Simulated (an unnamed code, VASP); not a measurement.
## One calculation of Si, two programs

The input INCAR:

```
SYSTEM = Si
PREC = Accurate
ENCUT = 520
EDIFF = 1E-7
ISMEAR = 0
SIGMA = 0.03
LREAL = .FALSE.
LASPH = .TRUE.
NELM = 80
ALGO = Normal
ISIF = 2
LWAVE = .FALSE.
LCHARG = .FALSE.
GGA = PS
NBANDS = 26
```

Contents of KPOINTS:

```
regular mesh
0
G
  10 10 4
  0 0 0
```

POSCAR

```
Si
1.0
    0.0000000000      0.0000000000      3.8373624245
    3.3221878745     -3.3221878745     -1.9186812122
    6.6443757490      6.6443757490      0.0000000000
Si
8
Direct
   -0.0073687292      0.0000000000      0.1787304307
    0.5073687292      0.0000000000      0.6787304307
    0.5073687292      0.0000000000      0.3212695693
   -0.0073687292      0.0000000000      0.8212695693
    0.7291229433      0.6425391386      0.0000000000
    0.4134161953      0.6425391386      0.5000000000
    0.0865838047      0.3574608614      0.0000000000
    0.7708770567      0.3574608614      0.5000000000
```

Input for the unnamed code:

```yaml
crystal:
  lattice:
    - [0.0, 0.0, 3.8373624245]
    - [3.3221878745, -3.3221878745, -1.9186812122]
    - [6.644375749, 6.644375749, 0.0]
  atoms:
    - { symbol: Si, position: [-0.0073687292, 0.0, 0.1787304307] }
    - { symbol: Si, position: [0.5073687292, 0.0, 0.6787304307] }
    - { symbol: Si, position: [0.5073687292, 0.0, 0.3212695693] }
    - { symbol: Si, position: [-0.0073687292, 0.0, 0.8212695693] }
    - { symbol: Si, position: [0.7291229433, 0.6425391386, 0.0] }
    - { symbol: Si, position: [0.4134161953, 0.6425391386, 0.5] }
    - { symbol: Si, position: [0.0865838047, 0.3574608614, 0.0] }
    - { symbol: Si, position: [0.7708770567, 0.3574608614, 0.5] }
basis:
  ecutwfc: 420
kpoints:
  mp_grid: { grid: [10, 10, 4] }
hamiltonian:
  xc: pbesol
  pseudopotentials: { kind: paw, paw: { folder: soft_1 } }
scf:
  occupations: { method: gaussian, width: 0.03 }
output:
  forces: true
  stress: true
  eigenvalues: true
  write_density: true
  write_potential: true
  elf: true
  volumetric_format: npy
```

Change from the starting cell: mode 4 frozen in at -0.354 Å and mode 7 at +0.000 Å (largest displacements).

Alike in both runs: task single point; functional PBEsol; k mesh 10 × 10 × 4; occupations gaussian, width 0.03 eV; no spin polarisation.

|  | VASP | unnamed code |
| --- | --- | --- |
| version | VASP 6.6.1 | unnamed code |
| potentials or method | VASP PAW PBE potentials, release 64 (Si) | scalar-relativistic, plane waves, PAW |
| plane-wave cutoff (eV) | 520 | 420 |
| valence electrons in the cell | 32 | 32 |

```tsv
	VASP	unnamed code	unnamed code less VASP
gap on the k mesh at the Fermi level (eV)	none	none	-
pressure (GPa)	-0.7	-0.8	-0.11
traceless stress, the component that is largest in VASP (GPa)	0.17	0.18	+0.002
rms of the force components (eV/Å)	0.262	0.263	+0.0008
```

VASP's potentials were made for PBE, not for PBEsol, and the unnamed code warns of the same on its side. Atom by atom the forces differ by 0.003 eV/Å (rms over components). A gap of «none» marks a metal or a gap that the smearing closes. The functional is the same, so the differences come from potentials, cutoffs and numerics.

Run times:

|  | unnamed code | VASP |
| --- | --- | --- |
| wall time | 29 s | not given |
| run on | 2 threads | 1 core |
| processor | Arm Neoverse N1 | Intel Xeon 8259CL |
| launch command | `dft run input.yaml --threads 2 --pin off --max-ram 4096MiB --backend cpu --events-out ev --progress --plain --runs-dir out` | `mpirun -np 1 vasp_std > vasp.out` |

Each time is that of a single run on a shared host, so it is rough. A time includes anything else that the run computed. The unnamed code was a development build. These times show the scale of the cost.
